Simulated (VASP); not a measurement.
# CuAgPt2 (C2/m) in VASP: density of states with PBE

Aim: the density of states of CuAgPt2 with PBE.

Everything below comes from runs of VASP 6.6.1. Logs are shortened: lines on timing, memory, paths and dates and some standing lists are left out, and cuts for length are marked.

### Step 1. The cell of the first run

The structure is monoclinic, space group C2/m (No. 12). Conventional cell: a = 6.604 Å, b = 3.053 Å, c = 6.384 Å, α = 90.00°, β = 107.99°, γ = 90.00°. Within 2.7 Å of Pt (site symmetry m) lie 2 Cu at 2.03 Å and 1 Ag at 2.40 Å and 1 Pt at 2.67 Å. Within 3.2 Å of Ag (site symmetry 2/m) lie 6 Pt at 2.40 to 2.95 Å and 2 Ag at 3.05 Å. Within 2.7 Å of Cu (site symmetry 2/m) lie 4 Pt at 2.03 Å.

### Step 2. Density of states, PBE

POSCAR

```
CuAgPt2
1.0
    0.0000000000      3.0532140600      0.0000000000
    3.3021409300     -1.5266075300      0.0000000000
    1.9713390000      0.0000000000     -6.0718399600
Pt Ag Cu
2 1 1
Direct
    0.1457000000      0.2914000000      0.3010000000
    0.8543000000      0.7086000000      0.6990000000
    0.0000000000      0.0000000000      0.0000000000
    0.5000000000      0.0000000000      0.5000000000
```

INCAR.step1

```
PREC = Accurate ; ENCUT = 520
EDIFF = 1E-7 ; ISMEAR = -1
SIGMA = 0.1 ; LREAL = F
LASPH = T ; NELM = 100
ALGO = Normal ; ISIF = 2
LWAVE = F ; LCHARG = T
LMAXMIX = 4 ; GGA = PE
NBANDS = 29
```

KPOINTS.step1

```
regular mesh
0
Gamma
  9 9 4
```

INCAR.step2

```
PREC = Accurate ; ENCUT = 520
EDIFF = 1E-7 ; ISMEAR = -5
SIGMA = 0.1 ; LREAL = F
LASPH = T ; NELM = 100
ALGO = Normal ; ISIF = 2
LWAVE = F ; LCHARG = F
LMAXMIX = 4 ; GGA = PE
LORBIT = 10 ; NEDOS = 1001
ICHARG = 11
```

KPOINTS.step2

```
regular mesh
0
Gamma
  14 14 6
```

Potentials or basis: VASP PAW PBE potentials, release 64 (Pt, Ag, Cu).

On the command line:

```sh
> cat potpaw_PBE.64/Pt/POTCAR potpaw_PBE.64/Ag/POTCAR potpaw_PBE.64/Cu/POTCAR > POTCAR
> cp INCAR.step1 INCAR
> cp KPOINTS.step1 KPOINTS
> mpirun -np 1 vasp_std > vasp.out
> cp INCAR.step2 INCAR
> cp KPOINTS.step2 KPOINTS
> mpirun -np 1 vasp_std > vasp.out
```

OUTCAR:

```text
PREC = Accurate
   ENCUT = 520
   EDIFF = 1E-7
   ISMEAR = -5
   LREAL = F
   LASPH = T
   NELM = 100
   ISIF = 2
   GGA = PE
   LORBIT = 10
   ICHARG = 11

 ion  position               nearest neighbor table
   1  0.146  0.291  0.301-   4 2.03   4 2.03   3 2.40   2 2.67   3 2.95   3 2.95   4 2.99
   2  0.854  0.709  0.699-   4 2.03   4 2.03   3 2.40   1 2.67   3 2.95   3 2.95   4 2.99
   3  0.000  0.000  0.000-   1 2.40   2 2.40   2 2.95   1 2.95   1 2.95   2 2.95
   4  0.500  0.000  0.500-   1 2.03   2 2.03   2 2.03   1 2.03   1 2.99   2 2.99

  LATTYP: Found a base centered monoclinic cell.
 ALAT       =     6.6042818600
 B/A-ratio  =     0.4623082607
 C/A-ratio  =     0.9666214301
 COS(beta)  =    -0.3088014242

  Lattice vectors:

 A1 = (  -3.3021409300,  -1.5266065300,   0.0000000000)
 A2 = (  -3.3021409300,   1.5266075300,   0.0000000000)
 A3 = (   1.9713390000,   0.0000000000,  -6.0718399600)

Analysis of symmetry for initial positions (statically):
=====================================================================
 Subroutine PRICEL returns:
 Original cell was already a primitive cell.

 Routine SETGRP: Setting up the symmetry group for a
 base centered monoclinic supercell.

 Subroutine GETGRP returns: Found  4 space group operations
 (whereof  4 operations were pure point group operations)
 out of a pool of  4 trial point group operations.

The static configuration has the point symmetry C_2h.

Analysis of symmetry for dynamics (positions and initial velocities):
=====================================================================
 Subroutine PRICEL returns:
 Original cell was already a primitive cell.

 Routine SETGRP: Setting up the symmetry group for a
 base centered monoclinic supercell.

 Subroutine GETGRP returns: Found  4 space group operations
 (whereof  4 operations were pure point group operations)
 out of a pool of  4 trial point group operations.

The dynamic configuration has the point symmetry C_2h.

 Subroutine INISYM returns: Found  4 space group operations
 (whereof  4 operations are pure point group operations),
 and found     1 'primitive' translations

----------------------------------------------------------------------------------------

                                     Primitive cell

  volume of cell :      61.2172

  direct lattice vectors                    reciprocal lattice vectors
     0.000000000  3.053214060  0.000000000     0.151416967  0.327523711  0.049160415
     3.302140930 -1.526607530  0.000000000     0.302833835  0.000000000  0.098320798
     1.971339000  0.000000000 -6.071839960     0.000000000  0.000000000 -0.164694723

  length of vectors
     3.053214060  3.637947948  6.383840377     0.364164284  0.318394897  0.164694723

  position of ions in fractional coordinates (direct lattice)
     0.145700000  0.291400000  0.301000000
     0.854300000  0.708600000  0.699000000
     0.000000000  0.000000000  0.000000000
     0.500000000  0.000000000  0.500000000

  ion indices of the primitive-cell ions
   primitive index   ion index
                 1           1
                 2           2
                 3           3
                 4           4

----------------------------------------------------------------------------------------

 KPOINTS: regular mesh

Automatic generation of k-mesh.
 Grid dimensions read from file:
 generate k-points for:   14   14    6

 Generating k-lattice:

  Cartesian coordinates                     Fractional coordinates (reciprocal lattice)
     0.010815498  0.023394551  0.003511458     0.071428571 -0.000000000 -0.000000000
     0.021630988  0.000000000  0.007022914     0.000000000  0.071428571  0.000000000
     0.000000000  0.000000000 -0.027449120     0.000000000  0.000000000  0.166666667

  Length of vectors
     0.026011735  0.022742493  0.027449120

  Shift w.r.t. Gamma in fractional coordinates (k-lattice)
     0.000000000  0.000000000  0.000000000

 TETIRR: Found   3526 inequivalent tetrahedra from     7056

 Subroutine IBZKPT returns following result:
 ===========================================

 Found    324 irreducible k-points:

 Following reciprocal coordinates:
            Coordinates               Weight
  0.000000  0.000000  0.000000      1.000000
  0.071429  0.000000  0.000000      4.000000
  0.142857  0.000000  0.000000      4.000000
  0.214286 -0.000000  0.000000      4.000000
  0.285714  0.000000  0.000000      4.000000
  0.357143  0.000000  0.000000      4.000000
[... 16 lines left out ...]
  0.071429  0.142857 -0.000000      4.000000
  0.142857  0.142857 -0.000000      4.000000
 [... further k-points ...]
   k-points           NKPTS =    324   k-points in BZ     NKDIM =    324   number of bands    NBANDS=     25
   number of dos      NEDOS =   1001   number of ions     NIONS =      4
   total plane-waves  NPLWV =  32256
   dimension x,y,z NGX =    24 NGY =   28 NGZ =   48
   dimension x,y,z NGXF=    48 NGYF=   56 NGZF=   96
   ions per type =               2   1   1
   NGX,Y,Z   is equivalent  to a cutoff of  13.07, 12.80, 12.50 a.u.
   NGXF,Y,Z  is equivalent  to a cutoff of  26.14, 25.59, 25.00 a.u.
 SYSTEM =  unknown system
   PREC   = accura    normal or accurate (medium, high low for compatibility)
   ISTART =      0    job   : 0-new  1-cont  2-samecut
   ICHARG =     11    charge: 1-file 2-atom 10-const
   ISPIN  =      1    spin polarized calculation?
   LNONCOLLINEAR =      F non collinear calculations
   LSORBIT =      F    spin-orbit coupling
   LASPH  =      T    aspherical Exc in radial PAW
   ENCUT  =  520.0 eV  38.22 Ry    6.18 a.u.   5.68  6.76 11.87*2*pi/ulx,y,z
   NELM   =    100;   NELMIN=  2; NELMDL=  0     # of ELM steps
   EDIFF  = 0.1E-06   stopping-criterion for ELM
   LREAL  =      F    real-space projection
   EDIFFG = 0.1E-05   stopping-criterion for IOM
   NSW    =      0    number of steps for IOM
   IBRION =     -1    ionic relax: 0-MD 1-quasi-New 2-CG
   NFREE  =      0    steps in history (QN), initial steepest desc. (CG)
   ISIF   =      2    stress and relaxation
   ISYM   =      2    0-nonsym 1-usesym 2-fastsym
   POTIM  = 0.5000    time-step for ionic-motion
   TEBEG  =    0.0;   TEEND  =   0.0 temperature during run
   PSTRESS=    0.0 pullay stress
   NELECT =      42.0000    total number of electrons
   NUPDOWN=      -1.0000    fix difference up-down
   EMIN   =  10.00;   EMAX   =-10.00  energy-range for DOS
   EFERMI =   0.00;   METHOD = LEGACY
   ISMEAR =    -5;   SIGMA  =   0.10  broadening in eV -4-tet -1-fermi 0-gaus
   EFERMI_NEDOS =   21; number of points for ismear=-14 and -15
   IALGO  =     38    algorithm
   IMIX   =      4    mixing-type and parameters
     AMIX     =   0.40;   BMIX     =  1.00
     AMIX_MAG =   1.60;   BMIX_MAG =  1.00
  volume/ion in A,a.u.               =      15.30       103.28
  Fermi-wavevector in a.u.,A,eV,Ry     =   1.443888  2.728553 28.365601  2.084813
  Thomas-Fermi vector in A             =   2.562245
   LORBIT       =     10    0 simple, 1 ext, 2 COOP (PROOUT), +10 PAW based schemes
   GGA     = PE    functional components
   LHFCALC =     F    Hartree Fock is set to
   AEXX    =    0.0000 exact exchange contribution
   IVDW    =     0    specifies the selected vdW correction
   LEPSILON=     F    determine dielectric tensor
   LRPA    =     F    only Hartree local field effects (RPA)
 non-spin polarized calculation
 Fermi weights with tetrahedron method with Bloechl corrections
  energy-cutoff  :      520.00
  volume of cell :       61.22
 maximum number of plane-waves:      1666

 number of electron      41.9999987 magnetization

 Free energy of the ion-electron system (eV)
  ---------------------------------------------------
  ext. energy  EPLUGINS =         0.00000000
  ---------------------------------------------------
  free energy    TOTEN  =       -10.50846860 eV

  energy without entropy =      -10.50846860  energy(sigma->0) =      -10.50846860

 E-fermi :   8.9424     XC(G=0): -12.5149

 val. band max:        9.0560804835   @ k =   0.0714   0.0714   0.0000
 cond. band min:       8.8225213866   @ k =   0.2143   0.4286   0.1667
 fundamental gap:     -0.2335590968
 Fermi energy:         8.9424244856

 k-point     1 :       0.0000    0.0000    0.0000
  band No.  band energies     occupation
      1      -0.1345      2.00000
      2       1.2757      2.00000
      3       2.0190      2.00000
      4       2.5053      2.00000
      5       3.0773      2.00000
      6       3.2778      2.00000
[... 17 lines left out ...]
     24      16.7475      0.00000
     25      19.0938      0.00000

 k-point     2 :       0.0714    0.0000    0.0000
  band No.  band energies     occupation
      1      -0.0153      2.00000
      2       1.3615      2.00000
      3       1.9951      2.00000
      4       2.5415      2.00000
      5       3.2006      2.00000
      6       3.3263      2.00000
[... 17 lines left out ...]
     24      16.8457      0.00000
     25      18.8239      0.00000

 k-point     3 :       0.1429    0.0000    0.0000
  band No.  band energies     occupation
      1       0.3226      2.00000
      2       1.6192      2.00000
      3       1.9885      2.00000
      4       2.6426      2.00000
      5       3.2782      2.00000
      6       3.4890      2.00000
[... 552 lines left out ...]
 k-point    23 :       0.0714    0.1429   -0.0000
  band No.  band energies     occupation
      1       0.3981      2.00000
      2       1.3429      2.00000
      3       2.0178      2.00000
      4       2.6388      2.00000
      5       3.1617      2.00000
      6       3.5441      2.00000
[... 17 lines left out ...]
     24      14.9522      0.00000
     25      15.1857      0.00000

 k-point    24 :       0.1429    0.1429   -0.0000
  band No.  band energies     occupation
      1       0.7797      2.00000
      2       1.6271      2.00000
      3       1.9889      2.00000
      4       2.7406      2.00000
      5       3.2740      2.00000
      6       3.7162      2.00000
[... 17 lines left out ...]
     24      14.3535      0.00000
     25      14.7365      0.00000

 [... further k-points ...]
[... 5 lines left out ...]
  --------------------------------------------------------------------------------------
  -------------------------------------------------------------------------------------
  Total       10.2575722     37.0442329     33.3780732     -0.0000019     -0.0000026      6.2379321
  in kB      268.4614872    969.5227730    873.5719305     -0.0000487     -0.0000677    163.2593460
  external PRESSURE =     703.8520636 kB  Pullay stress =       0.0000000 kB

 VOLUME and BASIS-vectors are now :
 -----------------------------------------------------------------------------
  energy-cutoff  :      520.00
  volume of cell :       61.22
      direct lattice vectors                 reciprocal lattice vectors
     0.000000000  3.053214060  0.000000000     0.151416967  0.327523711  0.049160415
     3.302140930 -1.526607530  0.000000000     0.302833835  0.000000000  0.098320798
     1.971339000  0.000000000 -6.071839960     0.000000000  0.000000000 -0.164694723

 POSITION                                       TOTAL-FORCE (eV/Angst)
 -----------------------------------------------------------------------------------
      1.55562     -0.00000     -1.82762         7.407586     -0.000002      9.132374
      3.71786      1.52661     -4.24422        -7.407586      0.000002     -9.132374
      0.00000      0.00000      0.00000         0.000000      0.000000      0.000000
      0.98567      1.52661     -3.03592         0.000000     -0.000000      0.000000
 -----------------------------------------------------------------------------------
    total drift:                                0.000000      0.000000      0.000000

  FREE ENERGIE OF THE ION-ELECTRON SYSTEM (eV)
  ---------------------------------------------------
  free  energy   TOTEN  =       -10.5084686001 eV

  energy  without entropy=      -10.5084686001  energy(sigma->0) =      -10.50846860

 total charge

# of ion       s       p       d       tot
------------------------------------------
    1        0.805   0.508   8.414   9.728
    2        0.805   0.508   8.414   9.728
    3        0.482   0.382   9.148  10.012
    4        0.748   0.855   9.338  10.940
--------------------------------------------------
tot          2.840   2.254  35.314  40.408
```

It took 3.2 min on 1 thread of AMD EPYC 9R45 (Zen 5), shared host; peak memory 0.58 GiB.

What came out:

- Valence electrons inside the program's atomic spheres: Pt 9.73; Ag 10.01; Cu 10.94

Levels at points of the mesh, in eV from the Fermi level:
```
           k point  band 17  band 18  band 19  band 20  band 21  band 22  band 23  band 24  band 25
(0.00, 0.00, 0.00)    -2.04    -0.76    -0.64    -0.55    -0.53     0.15     1.19     7.81    10.15
(0.50, 0.00, 0.00)    -1.32    -1.31    -0.85    -0.74    -0.03     0.24     2.69     2.92     4.77
(0.00, 0.50, 0.00)    -1.81    -1.10    -1.03    -0.75    -0.49    -0.17     1.21     2.86     6.05
(0.00, 0.00, 0.50)    -1.32    -1.31    -0.95    -0.81    -0.42     1.03     2.88     6.20     8.03
(0.50, 0.00, 0.50)    -0.96    -0.77    -0.61    -0.19    -0.07     0.65     0.65     3.81     4.71
(0.00, 0.50, 0.50)    -1.46    -1.45    -1.34    -0.77    -0.54     0.03     0.84     2.37     4.69
```

Caveat: spin-orbit coupling is left out, which moves the levels of the heavy elements; tetrahedron occupations give inexact forces and stress in metals.
